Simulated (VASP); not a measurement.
**Ir: single point with PBE**

Ir:

```
Ir
1.0
     1.91597    1.91597    0.00000
    -1.93723    1.93723    0.00000
     0.00000    0.00000    3.88449
Ir
2
Cartesian
  0.0000 0.0000 0.0000
  -0.0106 1.9266 1.9422
```

This cell differs from its parent crystal: uniaxial strain along a: -1.0 %, then relaxed in part.

- Program: VASP 6.6.1
- Task: single point
- Functional: PBE
- Potentials or basis: VASP PAW PBE potentials, release 64 (Ir)
- Cutoff: 520 eV
- k mesh: 18 × 18 × 14
- Occupations: gaussian, width 0.1 eV
- Spin: no spin polarisation
- Dipole correction: no
- Further INCAR settings: ALGO = Fast; EDIFF = 1e-06; NBANDS = 16

```
Pressure               : 2.5 GPa
Band gap on the k mesh : zero (bands 9 and 10 overlap by 3.23 eV)
```

Stress tensor (GPa, compression positive):
```
3.50 2.98 0.00
2.98 3.50 0.00
0.00 0.00 0.54
```

Levels at points of the mesh, in eV from the Fermi level:
```csv
k point,band 7,band 8,band 9,band 10,band 11,band 12
"(0.00, 0.00, 0.00)",-1.23,-1.10,0.84,1.41,1.42,1.59
"(0.50, 0.00, 0.00)",-2.43,-2.43,-1.34,-1.34,2.97,2.97
"(0.00, 0.50, 0.00)",-2.25,-2.25,-1.26,-1.26,2.71,2.71
"(0.50, 0.50, 0.00)",1.37,1.37,1.48,1.48,1.76,1.76
"(0.00, 0.00, 0.50)",-1.85,-1.85,-1.74,-1.74,-0.20,-0.20
"(0.50, 0.00, 0.50)",-0.66,-0.66,0.81,0.81,0.95,0.95
"(0.00, 0.50, 0.50)",-0.77,-0.77,0.83,0.83,0.86,0.86
"(0.50, 0.50, 0.50)",-1.76,-1.76,1.48,1.48,8.15,8.15
```

Wall time 3.2 min on 1 thread of Intel(R) Xeon(R) Platinum 8488C (Sapphire Rapids) (shared host), peak memory 0.39 GiB.

Caveat: the cell differs from its parent crystal (uniaxial strain along a: -1.0 %, then relaxed in part); spin-orbit coupling is left out, which moves the levels of the heavy elements.
